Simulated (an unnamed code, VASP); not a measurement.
**One calculation of SnO, two programs**

```
CELL_PARAMETERS angstrom
3.64088 0.00000 0.00000
0.00000 3.64088 0.00000
0.00000 0.00000 4.90556
ATOMIC_POSITIONS crystal
Sn 0.00000 0.50000 0.24417
Sn 0.50000 0.00000 0.75583
O 0.50000 0.50000 0.00000
O 0.00000 0.00000 0.00000
```

Change from the starting cell: epitaxial_xy strain -4.0%.

Alike in both runs: task single point; functional r2SCAN; k mesh 6 × 6 × 6; occupations fermi-dirac, width 0.02 eV; no spin polarisation.

|  | VASP | unnamed code |
| --- | --- | --- |
| version | VASP 6.6.1 | unnamed code |
| potentials or method | VASP PAW PBE potentials, release 64 (Sn_d, O_h) | plane waves, PAW |
| plane-wave cutoff (eV) | 1480 | 500 |
| valence electrons in the cell | 40 | 40 |

The unnamed code gave:

| Quantity | Value |
| --- | --- |
| pressure (GPa) | 7.3 |
| traceless stress, the component that is largest in VASP (GPa) | -6.10 |
| rms of the force components (eV/Å) | 0.007 |

Q: What did VASP give for the same quantities?

A: Pressure (GPa): 8.0; traceless stress, the component that is largest in VASP (GPa): -6.09; rms of the force components (eV/Å): 0.053.

VASP's potentials were made for PBE, not for r2SCAN. Atom by atom the forces differ by 0.060 eV/Å (rms over components). With one functional, cell and mesh, what is left measures potentials, basis and numerics.

How long it took:

|  | VASP | unnamed code |
| --- | --- | --- |
| wall time | not given | 4.5 s |
| run on | 1 core | 2 threads |
| processor | Intel Xeon 6975P-C (Granite Rapids) | AMD EPYC 7R13 (Zen 3) |
| launch command | `mpirun -np 1 vasp_std > vasp.out` | `dft run input.yaml --threads 2 --pin off --max-ram 29491MiB --backend cpu --events-out ev --progress --plain --runs-dir out` |

Each time is that of a single run on a shared host, so it is rough. A run may also have computed things that aren't shown. The unnamed code was a development build.
